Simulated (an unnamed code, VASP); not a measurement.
# Sr2AlO in VASP and in the unnamed code

```xyz
8
Lattice="6.5833 0.0000 0.0000 -3.2917 5.7013 0.0000 0.0000 0.0000 8.8662" Properties=species:S:1:pos:R:3 pbc="T T T"
Sr    0.0000    3.8009    0.0000
Sr    3.2917    1.9004    0.0000
Sr    0.0000    0.0000    4.4331
Sr    0.0000    0.0000    0.0000
Al    0.0000    3.8009    4.4331
Al    3.2917    1.9004    4.4331
O     0.0000    0.0000    2.1931
O     0.0000    0.0000    6.6731
```

Alike in both runs: task single point; functional PBE; k mesh 3 × 3 × 2; occupations gaussian, width 0.1 eV; collinear spin.

```csv
,VASP,unnamed code
version,VASP 6.6.1,unnamed code
potentials or method,"VASP PAW PBE potentials, release 64 (Sr_sv, Al, O)","scalar-relativistic, plane waves, PAW"
plane-wave cutoff (eV),520,420
valence electrons in the cell,58,58
```

|  | VASP | unnamed code | unnamed code less VASP |
| --- | --- | --- | --- |
| gap on the k mesh at the Fermi level (eV) | none | none | - |
| pressure (GPa) | 0.1 | -0.2 | -0.29 |
| traceless stress, the component that is largest in VASP (GPa) | 0.40 | -0.46 | -0.858 |
| rms of the force components (eV/Å) | 0.003 | 0.007 | +0.0039 |
| net moment per atom (μB) | 0.09 | 0.02 | -0.066 |
| size of the moment on the site where the two differ most (μB) | 0.01 | 0.23 | +0.222 |

Site moments also hang on the region over which each program counts them. Atom by atom the forces differ by 0.010 eV/Å (rms over components). A gap of «none» marks a metal or a gap that the smearing closes. The unnamed code's warnings: seeded moment not kept.

The k mesh is coarse, so the values compare programs but aren't converged.

Run times:

- unnamed code: 24 s of wall time on 1 thread of an Arm Neoverse V1, started by `dft run input.yaml --threads 1 --pin off --max-ram 2560MiB --backend cpu --events-out ev --progress --plain --runs-dir out`.

Each time is that of a single run on a host shared with other jobs, which can slow it. A run may also have computed things that aren't shown. The unnamed code was a development build.
